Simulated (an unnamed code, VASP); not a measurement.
TiN: VASP beside the unnamed code

The input POSCAR:

```
TiN
1.0
    0.0000000000      2.1190000000      2.1190000000
    2.1190000000      0.0000000000      2.1190000000
    2.1190000000      2.1190000000      0.0000000000
Ti N
1 1
Direct
    0.0000000000      0.0000000000      0.0000000000
    0.5000000000      0.5000000000      0.5000000000
```

The input INCAR.step1:

```
ALGO = Normal
EDIFF = 1E-5
ENCUT = 1460
GGA = PE
GGA_COMPAT = F
ISMEAR = 0
LASPH = T
LCHARG = F
LREAL = F
LWAVE = T
NBANDS = 16
NELM = 120
PREC = Accurate
SIGMA = 0.1
```

Contents of INCAR.step2:

```
ALGO = Normal
EDIFF = 1E-6
ENCUT = 1460
GGA_COMPAT = F
ISIF = 2
ISMEAR = 0
ISTART = 1
LASPH = T
LCHARG = F
LMIXTAU = T
LREAL = F
LWAVE = F
METAGGA = R2SCAN
NBANDS = 16
NELM = 120
PREC = Accurate
SIGMA = 0.1
```

The input KPOINTS:

```
k-points
0
Gamma
  8 8 8
```

Input for the unnamed code:

```yaml
crystal:
  lattice:
    - [0.0, 2.119, 2.119]
    - [2.119, 0.0, 2.119]
    - [2.119, 2.119, 0.0]
  atoms:
    - { symbol: Ti, position: [0.0, 0.0, 0.0] }
    - { symbol: "N", position: [0.5, 0.5, 0.5] }
basis:
  ecutwfc: 500
kpoints:
  mp_grid: { grid: [8, 8, 8] }
hamiltonian:
  xc: r2scan
scf:
  occupations: { method: gaussian, width: 0.1 }
output:
  forces: true
  stress: true
  eigenvalues: true
```

Alike in both runs: task single point; functional r2SCAN; k mesh 8 × 8 × 8; occupations gaussian, width 0.1 eV; no spin polarisation.

|  | VASP | unnamed code |
| --- | --- | --- |
| version | VASP 6.6.1 | unnamed code |
| potentials or method | VASP PAW PBE potentials, release 64 (Ti_sv, N_h) | scalar-relativistic, plane waves, PAW |
| plane-wave cutoff (eV) | 1460 | 500 |
| valence electrons in the cell | 17 | 17 |

```tsv
	VASP	unnamed code	unnamed code less VASP
gap on the k mesh at the Fermi level (eV)	none	none	-
pressure (GPa)	0.5	-0.9	-1.41
```

VASP's potentials were made for PBE, not for r2SCAN. A gap of «none» marks a metal or a gap that the smearing closes.

Cost of the runs:

- unnamed code: 4 s of wall time on 1 thread of an Intel Xeon at 2.5 GHz (Skylake/Cascade Lake), started by `dft run input.yaml --threads 1 --pin off --max-ram 2560MiB --backend cpu --events-out ev --progress --plain --runs-dir out`.

Each run was timed once on a host shared with other jobs, which can slow it. A run may also have computed things that aren't shown. The unnamed code was a development build. These times show the scale of the cost.
